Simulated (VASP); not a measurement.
Set up this calculation in VASP 6.6.1, as the native input.

- Task: single point
- Functional: PBE
- Potentials or basis: VASP PAW PBE potentials, release 64 (Ga_d, Mo_sv)
- Cutoff: 520 eV
- k mesh: 4 × 4 × 4
- Occupations: gaussian, width 0.1 eV
- Spin: no spin polarisation
- Dipole correction: no
- Further INCAR settings: ALGO = Fast; EDIFF = 1e-06; NBANDS = 49

The structure of Ga2Mo lies in POSCAR:

```
Ga2Mo
1.0
    0.0000000000      3.6916516883      3.6916516883
    3.6916516883      0.0000000000      3.6916516883
    3.6916516883      3.6916516883      0.0000000000
Ga Mo
4 2
Direct
    0.6250000000      0.6250000000      0.6250000000
    0.1250000000      0.6250000000      0.6250000000
    0.6250000000      0.6250000000      0.1250000000
    0.6250000000      0.1250000000      0.6250000000
    0.0000000000      0.0000000000      0.0000000000
    0.2500000000      0.2500000000      0.2500000000
```

The input as run:

INCAR

```
SYSTEM = Ga2Mo
PREC = Accurate
ENCUT = 520
EDIFF = 1E-6
ISMEAR = 0
SIGMA = 0.1
LREAL = .FALSE.
LASPH = .TRUE.
NELM = 80
ALGO = Fast
ISIF = 2
LWAVE = .FALSE.
LCHARG = .FALSE.
GGA = PE
NBANDS = 49
```

KPOINTS

```
regular mesh
0
G
  4 4 4
  0 0 0
```

Potentials or basis: VASP PAW PBE potentials, release 64 (Ga_d, Mo_sv).

Launch:

```console
$ cat potpaw_PBE.64/Ga_d/POTCAR potpaw_PBE.64/Mo_sv/POTCAR > POTCAR
$ mpirun -np 1 vasp_std > vasp.out
```

Results of the run:

| Item | Value |
| --- | --- |
| Pressure | -12.0 GPa |
| Band gap on the k mesh | zero (bands 40 and 41 overlap by 0.70 eV) |

Caveat: the k points lie up to 0.37 Å⁻¹ apart, too coarse for converged energies and pressures of a metal.

Wall time 49 s on 1 thread of Intel(R) Xeon(R) 6975P-C (Granite Rapids) (shared host), peak memory 0.24 GiB.
